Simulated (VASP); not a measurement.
# C (R3m) in VASP: a series of runs

C is run at these levels: LDA; tasks: single point.

Everything below comes from runs of VASP 6.6.1. Logs are shortened: lines on timing, memory, paths and dates and some standing lists are left out, and cuts for length are marked.

### 1 The cell of the first run

Symmetry: R3m, No. 160, trigonal system. The conventional cell has a = 2.491 Å, b = 2.491 Å, c = 30.762 Å, α = 90.00°, β = 90.00°, γ = 120.00°. C (site symmetry 3m) has 4 C at 1.53 to 1.54 Å within 2.0 Å. Within 2.0 Å of C (site symmetry 3m) lie 4 C at 1.51 to 1.53 Å. C (site symmetry 3m) has 4 C at 1.41 to 1.59 Å within 1.9 Å. Within 2.0 Å of C (site symmetry 3m) lie 4 C at 1.48 to 1.64 Å. C (site symmetry 3m) has 4 C at 1.41 to 1.53 Å within 1.9 Å. C (site symmetry 3m) has 4 C at 1.53 to 1.64 Å within 2.0 Å. C (site symmetry 3m) has 4 C at 1.44 to 1.54 Å within 1.9 Å. Within 2.0 Å of C (site symmetry 3m) lie 4 C at 1.51 to 1.66 Å.

### 2 Single point, LDA (atoms displaced along a vibrational mode)

Input file INCAR:

```
  ALGO = Normal
  EDIFF = 1E-6
  ENCUT = 520
  ISIF = 2
  ISMEAR = 0
  LASPH = T
  LCHARG = F
  LREAL = F
  LWAVE = F
  NBANDS = 31
  NELM = 100
  PREC = Accurate
  SIGMA = 0.05
```

Input file KPOINTS:

```
k-points
0
Gamma
  12 12 12
```

Input file POSCAR:

```
C
1.0
    1.2456453758      0.7191736930     10.2538776052
   -1.2456453758      0.7191736930     10.2538776052
    0.0000000000     -1.4383473861     10.2538776052
C
10
Direct
    0.0243646876      0.0243646876      0.0243646876
    0.9747275826      0.9747275826      0.9747275826
    0.1116213723      0.1116213723      0.1116213723
    0.8942300727      0.8942300727      0.8942300727
    0.1575718717      0.1575718717      0.1575718717
    0.8408405453      0.8408405453      0.8408405453
    0.3757771773      0.3757771773      0.3757771773
    0.6260480235      0.6260480235      0.6260480235
    0.4227312024      0.4227312024      0.4227312024
    0.5720874646      0.5720874646      0.5720874646
```

Potentials or basis: VASP PAW LDA potentials, release 64 (C).

Command:

```bash
> cat potpaw_LDA.64/C/POTCAR > POTCAR
> mpirun -np 1 vasp_std > vasp.out
```

OUTCAR:

```text
EDIFF = 1E-6
   ENCUT = 520
   ISIF = 2
   ISMEAR = 0
   LASPH = T
   LREAL = F
   NELM = 100
   PREC = Accurate

 ion  position               nearest neighbor table
   1  0.024  0.024  0.024-   2 1.53   7 1.54   7 1.54   7 1.54
   2  0.975  0.975  0.975-   8 1.51   8 1.51   8 1.51   1 1.53
   3  0.112  0.112  0.112-   5 1.41   9 1.59   9 1.59   9 1.59
   4  0.894  0.894  0.894-  10 1.48  10 1.48  10 1.48   6 1.64
   5  0.158  0.158  0.158-   3 1.41   6 1.53   6 1.53   6 1.53
   6  0.841  0.841  0.841-   5 1.53   5 1.53   5 1.53   4 1.64
   7  0.376  0.376  0.376-   9 1.44   1 1.54   1 1.54   1 1.54
   8  0.626  0.626  0.626-   2 1.51   2 1.51   2 1.51  10 1.66
   9  0.423  0.423  0.423-   7 1.44   3 1.59   3 1.59   3 1.59
  10  0.572  0.572  0.572-   4 1.48   4 1.48   4 1.48   8 1.66

  LATTYP: Found a trigonal (rhomboedric) cell.
 ALAT       =    10.3542671950
 COS(alpha) =     0.9710545637

  Lattice vectors:

 A1 = (   1.2456453758,   0.7191736930,  10.2538776052)
 A2 = (  -1.2456453758,   0.7191736930,  10.2538776052)
 A3 = (   0.0000000000,  -1.4383473861,  10.2538776052)

Analysis of symmetry for initial positions (statically):
=====================================================================
 Subroutine PRICEL returns:
 Original cell was already a primitive cell.

 Routine SETGRP: Setting up the symmetry group for a
 trigonal (rhombohedral) supercell.

 Subroutine GETGRP returns: Found  6 space group operations
 (whereof  6 operations were pure point group operations)
 out of a pool of 12 trial point group operations.

The static configuration has the point symmetry C_3v.

Analysis of symmetry for dynamics (positions and initial velocities):
=====================================================================
 Subroutine PRICEL returns:
 Original cell was already a primitive cell.

 Routine SETGRP: Setting up the symmetry group for a
 trigonal (rhombohedral) supercell.

 Subroutine GETGRP returns: Found  6 space group operations
 (whereof  6 operations were pure point group operations)
 out of a pool of 12 trial point group operations.

The dynamic configuration has the point symmetry C_3v.

 Subroutine INISYM returns: Found  6 space group operations
 (whereof  6 operations are pure point group operations),
 and found     1 'primitive' translations

----------------------------------------------------------------------------------------

                                     Primitive cell

  volume of cell :      55.1147

  direct lattice vectors                    reciprocal lattice vectors
     1.245645376  0.719173693 10.253877605     0.401398351  0.231747446  0.032508027
    -1.245645376  0.719173693 10.253877605    -0.401398351  0.231747446  0.032508027
     0.000000000 -1.438347386 10.253877605     0.000000000 -0.463494892  0.032508027

  length of vectors
    10.354267195 10.354267195 10.354267195     0.464633497  0.464633497  0.464633497

  position of ions in fractional coordinates (direct lattice)
     0.024364688  0.024364688  0.024364688
     0.974727583  0.974727583  0.974727583
     0.111621372  0.111621372  0.111621372
     0.894230073  0.894230073  0.894230073
     0.157571872  0.157571872  0.157571872
     0.840840545  0.840840545  0.840840545
     0.375777177  0.375777177  0.375777177
     0.626048023  0.626048023  0.626048023
     0.422731202  0.422731202  0.422731202
     0.572087465  0.572087465  0.572087465

  ion indices of the primitive-cell ions
   primitive index   ion index
                 1           1
                 2           2
                 3           3
                 4           4
                 5           5
                 6           6
                 7           7
                 8           8
                 9           9
                10          10

----------------------------------------------------------------------------------------

 KPOINTS: k-points

Automatic generation of k-mesh.
 Grid dimensions read from file:
 generate k-points for:   12   12   12

 Generating k-lattice:

  Cartesian coordinates                     Fractional coordinates (reciprocal lattice)
     0.033449863  0.019312287  0.002709002     0.083333333  0.000000000  0.000000000
    -0.033449863  0.019312287  0.002709002     0.000000000  0.083333333  0.000000000
     0.000000000 -0.038624574  0.002709002    -0.000000000 -0.000000000  0.083333333

  Length of vectors
     0.038719458  0.038719458  0.038719458

  Shift w.r.t. Gamma in fractional coordinates (k-lattice)
     0.000000000  0.000000000  0.000000000

 Subroutine IBZKPT returns following result:
 ===========================================

 Found    189 irreducible k-points:

 Following reciprocal coordinates:
            Coordinates               Weight
  0.000000  0.000000  0.000000      1.000000
  0.083333  0.000000  0.000000      6.000000
  0.166667  0.000000 -0.000000      6.000000
  0.250000  0.000000  0.000000      6.000000
  0.333333 -0.000000  0.000000      6.000000
  0.416667  0.000000  0.000000      6.000000
[... 16 lines left out ...]
  0.500000  0.166667  0.000000     12.000000
 -0.416667  0.166667 -0.000000     12.000000
 [... further k-points ...]
   k-points           NKPTS =    189   k-points in BZ     NKDIM =    189   number of bands    NBANDS=     31
   number of dos      NEDOS =    301   number of ions     NIONS =     10
   total plane-waves  NPLWV = 512000
   dimension x,y,z NGX =    80 NGY =   80 NGZ =   80
   dimension x,y,z NGXF=   160 NGYF=  160 NGZF=  160
   ions per type =              10
   NGX,Y,Z   is equivalent  to a cutoff of  12.84, 12.84, 12.84 a.u.
   NGXF,Y,Z  is equivalent  to a cutoff of  25.69, 25.69, 25.69 a.u.
 SYSTEM =  unknown system
   PREC   = accura    normal or accurate (medium, high low for compatibility)
   ISTART =      0    job   : 0-new  1-cont  2-samecut
   ICHARG =      2    charge: 1-file 2-atom 10-const
   ISPIN  =      1    spin polarized calculation?
   LNONCOLLINEAR =      F non collinear calculations
   LSORBIT =      F    spin-orbit coupling
   LASPH  =      T    aspherical Exc in radial PAW
   ENCUT  =  520.0 eV  38.22 Ry    6.18 a.u.  19.25 19.25 19.25*2*pi/ulx,y,z
   NELM   =    100;   NELMIN=  2; NELMDL= -5     # of ELM steps
   EDIFF  = 0.1E-05   stopping-criterion for ELM
   LREAL  =      F    real-space projection
   EDIFFG = 0.1E-04   stopping-criterion for IOM
   NSW    =      0    number of steps for IOM
   IBRION =     -1    ionic relax: 0-MD 1-quasi-New 2-CG
   NFREE  =      0    steps in history (QN), initial steepest desc. (CG)
   ISIF   =      2    stress and relaxation
   ISYM   =      2    0-nonsym 1-usesym 2-fastsym
   POTIM  = 0.5000    time-step for ionic-motion
   TEBEG  =    0.0;   TEEND  =   0.0 temperature during run
   PSTRESS=    0.0 pullay stress
   NELECT =      40.0000    total number of electrons
   NUPDOWN=      -1.0000    fix difference up-down
   EMIN   =  10.00;   EMAX   =-10.00  energy-range for DOS
   EFERMI =   0.00;   METHOD = LEGACY
   ISMEAR =     0;   SIGMA  =   0.05  broadening in eV -4-tet -1-fermi 0-gaus
   EFERMI_NEDOS =   21; number of points for ismear=-14 and -15
   IALGO  =     38    algorithm
   IMIX   =      4    mixing-type and parameters
     AMIX     =   0.40;   BMIX     =  1.00
     AMIX_MAG =   1.60;   BMIX_MAG =  1.00
  volume/ion in A,a.u.               =       5.51        37.19
  Fermi-wavevector in a.u.,A,eV,Ry     =   1.471202  2.780169 29.448929  2.164435
  Thomas-Fermi vector in A             =   2.586366
   LORBIT       =      0    0 simple, 1 ext, 2 COOP (PROOUT), +10 PAW based schemes
   GGA     = CA    functional components
   LHFCALC =     F    Hartree Fock is set to
   AEXX    =    0.0000 exact exchange contribution
   IVDW    =     0    specifies the selected vdW correction
   LEPSILON=     F    determine dielectric tensor
   LRPA    =     F    only Hartree local field effects (RPA)
 non-spin polarized calculation
 Gauss-broadening in eV      SIGMA  =   0.05
  energy-cutoff  :      520.00
  volume of cell :       55.11
 maximum number of plane-waves:      1508
 NGX is ok and might be reduce to    80

 number of electron      40.0000001 magnetization

 Free energy of the ion-electron system (eV)
  ---------------------------------------------------
  ext. energy  EPLUGINS =         0.00000000
  ---------------------------------------------------
  free energy    TOTEN  =       -99.93376437 eV

  energy without entropy =      -99.93376437  energy(sigma->0) =      -99.93376437

 E-fermi :  11.1999     XC(G=0): -13.6376

 val. band max:       10.9027436990   @ k =   0.0000   0.0000   0.0000
 cond. band min:      14.5833426561   @ k =  -0.3333  -0.3333   0.0833
 fundamental gap:      3.6805989570
 Fermi energy:        11.1998748176

 k-point     1 :       0.0000    0.0000    0.0000
  band No.  band energies     occupation
      1     -11.6400      2.00000
      2     -10.5552      2.00000
      3     -10.4337      2.00000
      4      -7.6995      2.00000
      5      -6.7539      2.00000
      6      -1.7142      2.00000
[... 23 lines left out ...]
     30      18.6898      0.00000
     31      18.8081      0.00000

 k-point     2 :       0.0833    0.0000    0.0000
  band No.  band energies     occupation
      1     -11.4651      2.00000
      2     -10.4055      2.00000
      3     -10.2365      2.00000
      4      -7.5496      2.00000
      5      -6.5728      2.00000
      6      -1.6339      2.00000
[... 23 lines left out ...]
     30      19.2701      0.00000
     31      19.3226      0.00000

 k-point     3 :       0.1667    0.0000   -0.0000
  band No.  band energies     occupation
      1     -10.9423      2.00000
      2      -9.9340      2.00000
      3      -9.6713      2.00000
      4      -7.0991      2.00000
      5      -6.0368      2.00000
      6      -1.3330      2.00000
[... 703 lines left out ...]
     30      20.8499      0.00000
     31      21.3646      0.00000

 k-point    24 :      -0.4167    0.1667   -0.0000
  band No.  band energies     occupation
      1      -5.5558      2.00000
      2      -5.1679      2.00000
      3      -4.7796      2.00000
      4      -3.9283      2.00000
      5      -3.7648      2.00000
      6      -2.8861      2.00000
[... 23 lines left out ...]
     30      20.8769      0.00000
     31      21.5427      0.00000

 [... further k-points ...]

------------------------ aborting loop because EDIFF is reached ----------------------------------------

  FORCE on cell =-STRESS in cart. coord.  units (eV):
  Direction    XX          YY          ZZ          XY          YZ          ZX
  --------------------------------------------------------------------------------------
  -------------------------------------------------------------------------------------
  Total        1.4013324      1.4013324      3.1750279      0.0000000     -0.0000000      0.0000000
  in kB       40.7365407     40.7365407     92.2976265      0.0000000     -0.0000000      0.0000000
  external PRESSURE =      57.9235693 kB  Pullay stress =       0.0000000 kB

 VOLUME and BASIS-vectors are now :
 -----------------------------------------------------------------------------
  energy-cutoff  :      520.00
  volume of cell :       55.11
      direct lattice vectors                 reciprocal lattice vectors
     1.245645376  0.719173693 10.253877605     0.401398351  0.231747446  0.032508027
    -1.245645376  0.719173693 10.253877605    -0.401398351  0.231747446  0.032508027
     0.000000000 -1.438347386 10.253877605     0.000000000 -0.463494892  0.032508027

 POSITION                                       TOTAL-FORCE (eV/Angst)
 -----------------------------------------------------------------------------------
      0.00000     -0.00000      0.74950         0.000000     -0.000000      1.049808
      0.00000     -0.00000     29.98421         0.000000     -0.000000      1.042889
      0.00000     -0.00000      3.43366         0.000000      0.000000     -7.848631
      0.00000     -0.00000     27.50798         0.000000      0.000000     -5.755511
      0.00000     -0.00000      4.84717         0.000000     -0.000000      2.789211
      0.00000     -0.00000     25.86563         0.000000     -0.000000      1.221862
      0.00000     -0.00000     11.55952         0.000000      0.000000     -2.923149
      0.00000     -0.00000     19.25826         0.000000      0.000000     -1.527938
      0.00000     -0.00000     13.00390         0.000000     -0.000000      6.843529
      0.00000     -0.00000     17.59834         0.000000     -0.000000      5.107929
 -----------------------------------------------------------------------------------
    total drift:                               -0.000000     -0.000000     -0.000418

  FREE ENERGIE OF THE ION-ELECTRON SYSTEM (eV)
  ---------------------------------------------------
  free  energy   TOTEN  =       -99.9337643667 eV

  energy  without entropy=      -99.9337643667  energy(sigma->0) =      -99.93376437
```

Run time: 39 min. Hardware: 1 thread of Intel Xeon 6975P-C (Granite Rapids), shared host; peak memory 0.74 GiB.

What came out:

- Free energy: -99.9338 eV
- Pressure: 5.8 GPa
- Largest force: 7.849 eV/Å
- Band gap on the k mesh: 3.68 eV (least direct gap 4.43 eV)

Forces on the atoms (eV/Å):
```
C    0.000  0.000  1.050
C    0.000  0.000  1.043
C    0.000  0.000 -7.849
C    0.000  0.000 -5.756
C    0.000  0.000  2.789
C    0.000  0.000  1.222
C    0.000  0.000 -2.923
C    0.000  0.000 -1.528
C    0.000  0.000  6.844
C    0.000  0.000  5.108
```

Stress tensor (GPa, compression positive):
```
4.07 0.00 0.00
0.00 4.07 0.00
0.00 0.00 9.23
```

Caveat: the cell differs from its parent crystal (atoms displaced along a vibrational mode); the stress differs along the axes, from 4 to 9 GPa; forces of over 1 eV/Å act on the atoms, so gaps and moduli don't describe the material at rest. A k mesh can miss the band edges.

### 3 Single point, LDA (atoms displaced along a vibrational mode)

Input file INCAR:

```
SYSTEM = C
PREC     = Accurate       ! precision mode
ENCUT    = 520            ! plane-wave cutoff, eV
EDIFF    = 1E-6           ! SCF threshold, eV
ISMEAR   = 0              ! smearing method
SIGMA    = 0.05           ! smearing width, eV
LREAL    = .False.        ! projectors in reciprocal space
LASPH    = .True.         ! aspherical terms in the spheres
NELM     = 100            ! most SCF steps
ALGO     = Normal         ! electronic algorithm
ISIF     = 2              ! what is computed and relaxed
LWAVE    = .False.        ! write WAVECAR
LCHARG   = .False.        ! write CHGCAR
NBANDS   = 31             ! bands
```

Input file KPOINTS:

```
Automatic mesh
0
Gamma
  12 12 12
  0 0 0
```

Input file POSCAR:

```
C
1.0
    1.2456453758      0.7191736930     10.2538776052
   -1.2456453758      0.7191736930     10.2538776052
    0.0000000000     -1.4383473861     10.2538776052
C
10
Direct
    0.0251211291      0.0251211291      0.0251211291
    0.9754840241      0.9754840241      0.9754840241
    0.1067451682      0.1067451682      0.1067451682
    0.8893538686      0.8893538686      0.8893538686
    0.1588948575      0.1588948575      0.1588948575
    0.8421635311      0.8421635311      0.8421635311
    0.3742561766      0.3742561766      0.3742561766
    0.6245270228      0.6245270228      0.6245270228
    0.4270489799      0.4270489799      0.4270489799
    0.5764052421      0.5764052421      0.5764052421
```

Potentials or basis: VASP PAW LDA potentials, release 64 (C).

Command:

```bash
> cat potpaw_LDA.64/C/POTCAR > POTCAR
> mpirun -np 1 vasp_std > vasp.out
```

Run time: 36 min. Hardware: 1 thread of Intel Xeon 6975P-C (Granite Rapids), shared host; peak memory 0.74 GiB.

Results (log left out):

```
Free energy            : -100.6103 eV
Pressure               : 3.5 GPa
Largest force          : 5.029 eV/Å
Band gap on the k mesh : 4.12 eV (least direct gap 4.96 eV)
```

Forces in eV/Å, atoms in the order of the input:
```
C    0.000  0.000 -0.702
C    0.000  0.000 -0.705
C    0.000  0.000  4.101
C    0.000  0.000  5.029
C    0.000  0.000 -0.948
C    0.000  0.000 -1.639
C    0.000  0.000  1.154
C    0.000  0.000  1.766
C    0.000  0.000 -3.645
C    0.000  0.000 -4.412
```

Stress tensor (GPa, compression positive):
```
2.74 0.00 0.00
0.00 2.74 0.00
0.00 0.00 4.91
```

Levels at points of the mesh, in eV from the valence-band top:
```tsv
k point	band 18	band 19	band 20	band 21	band 22	band 23
(0.00, 0.00, 0.00)	-0.40	0.00	0.00	4.96	4.99	4.99
(0.50, 0.00, 0.00)	-4.75	-3.88	-3.01	4.32	4.62	5.54
(0.50, 0.50, 0.00)	-4.30	-4.24	-3.18	4.22	4.88	5.09
(0.50, 0.50, 0.50)	-1.22	-0.14	-0.14	5.36	5.36	5.43
```

Caveat: the cell differs from its parent crystal (atoms displaced along a vibrational mode); the cell stands under pressure; forces of over 1 eV/Å act on the atoms, so gaps and moduli don't describe the material at rest. A k mesh can miss the band edges.
